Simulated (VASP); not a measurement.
**Si12HO24 (a cell with a defect): single point with PBE**

System: Si12HO24 (a cell with a defect).

```xyz
37
Lattice="2.5100 4.3475 -5.5095 2.5100 4.3475 5.5095 7.5301 -4.3475 0.0000" Properties=species:S:1:pos:R:3 pbc="T T T"
Si   11.3990    2.2921   -0.0664
Si    3.8272   -2.0424   -0.0954
Si    8.8613   -2.0386   -0.0318
Si    6.3822    2.2784   -0.0047
Si    3.8489    2.1128    3.5846
Si    8.8668    2.1405    3.6176
Si    3.8602    2.0935   -1.8477
Si    8.8886    2.0573   -1.8666
Si    4.8916    4.3642   -3.7418
Si    7.4621    0.0287    1.8261
Si    4.9737    4.3861    1.7928
Si    7.4399    0.0285   -3.7614
O    10.3310    1.7569   -1.1734
O     5.2883    1.8018    4.2753
O     7.7946   -2.4555   -1.1843
O     5.2886    1.8188   -1.1204
O     8.4032   -0.6553    0.6884
O     5.9313    3.6843    0.6772
O    10.8881    3.6742    0.6187
O     3.2762   -0.6713    0.5884
O     9.0524    3.2583   -2.9522
O     3.9887    3.2904    2.4742
O     8.9840    3.2830    2.4649
O     3.9733    3.2606   -2.9794
O     1.4002    1.1162    1.0752
O     6.4731    1.1189    1.1346
O     4.0387    5.5071    1.0863
O     6.4886    1.1283   -4.4898
O     5.8512    5.1049   -2.6563
O     8.4109    0.7388    2.9374
O     5.9064    5.0585    2.9442
O     8.3928    0.7095   -2.6285
O     5.2969    6.9317   -0.7860
O     5.2695   -1.7271   -0.7776
O     2.7839    2.5538   -0.7175
O     7.8448    2.4890   -0.6884
H     4.1978   -1.4607    2.7018
```

This cell differs from its parent crystal: with an interstitial atom, then relaxed in part.

```
Program                : VASP 6.6.1
Task                   : single point
Functional             : PBE
Potentials or basis    : VASP PAW PBE potentials, release 64 (Si, O, H)
Cutoff                 : 520 eV
k mesh                 : 2 × 2 × 2, shifted
Occupations            : gaussian, width 0.01 eV
Spin                   : collinear spin
Dipole correction      : no
Further INCAR settings : LREAL = Auto; ALGO = Normal; EDIFF = 1e-06; NBANDS = 124
```

```json
{
  "Pressure": "0.6 GPa",
  "Largest force": "0.022 eV/Å",
  "Band gap on the k mesh": "3.61 eV",
  "Net moment": "1.00 μB per cell",
  "Site moments": "Si +0.00, -0.00 (each value once); O +0.00, +0.02, +0.01 (each value once); H +0.37 μB",
  "Valence electrons inside the program's atomic spheres": "Si 1.62, 1.61 (each value once); O 5.23, 5.24 (each value once); H 0.41"
}
```

Forces on the atoms (eV/Å):
```
Si   0.005  0.010  0.004
Si   0.013  0.015  0.008
Si   0.004  0.005 -0.002
Si   0.006  0.015 -0.010
Si   0.006 -0.014 -0.002
Si   0.008 -0.019 -0.004
Si   0.000 -0.004  0.001
Si   0.010  0.001 -0.001
Si  -0.003  0.005 -0.001
Si  -0.013 -0.010  0.008
Si  -0.019  0.001  0.003
Si  -0.010  0.000 -0.004
O    0.002  0.010  0.004
O   -0.002  0.008 -0.002
O    0.000  0.008  0.003
O    0.006  0.010  0.009
O   -0.011  0.001  0.002
O   -0.002 -0.004 -0.002
O   -0.008 -0.007  0.005
O   -0.003 -0.012  0.002
O    0.008 -0.008  0.004
O    0.005 -0.005  0.004
O    0.006  0.002 -0.002
O    0.005 -0.009  0.002
O    0.008  0.004 -0.002
O    0.005  0.005  0.000
O    0.007  0.005 -0.003
O    0.006  0.000  0.001
O   -0.009  0.004 -0.006
O   -0.009  0.007 -0.003
O   -0.004  0.006 -0.004
O   -0.012  0.003 -0.004
O    0.006 -0.006 -0.002
O   -0.002 -0.007 -0.003
O    0.002 -0.008 -0.003
O   -0.006 -0.009 -0.004
H   -0.004 -0.001  0.002
```

Stress tensor (GPa, compression positive):
```
 0.53  0.12  0.19
 0.12  0.66 -0.10
 0.19 -0.10  0.67
```

Levels at points of the mesh, in eV from the valence-band top:
Spin up:
```tsv
k point	band 94	band 95	band 96	band 97	band 98	band 99	band 100	band 101
(0.25, 0.25, 0.25)	-1.50	-1.48	-1.36	-0.01	5.34	6.42	6.59	6.89
```
Spin down:
| k point | band 93 | band 94 | band 95 | band 96 | band 97 | band 98 | band 99 | band 100 |
| --- | --- | --- | --- | --- | --- | --- | --- | --- |
| (0.25, 0.25, 0.25) | -1.57 | -1.48 | -1.47 | -1.35 | 3.62 | 5.46 | 6.45 | 6.61 |

Run time: 4.6 min on 4 MPI ranks on Intel(R) Xeon(R) Platinum 8259CL CPU @ 2.50GHz (Skylake/Cascade Lake), with other jobs on the host, peak memory 0.51 GiB a rank.

Caveat: the cell differs from its parent crystal (with an interstitial atom, then relaxed in part).
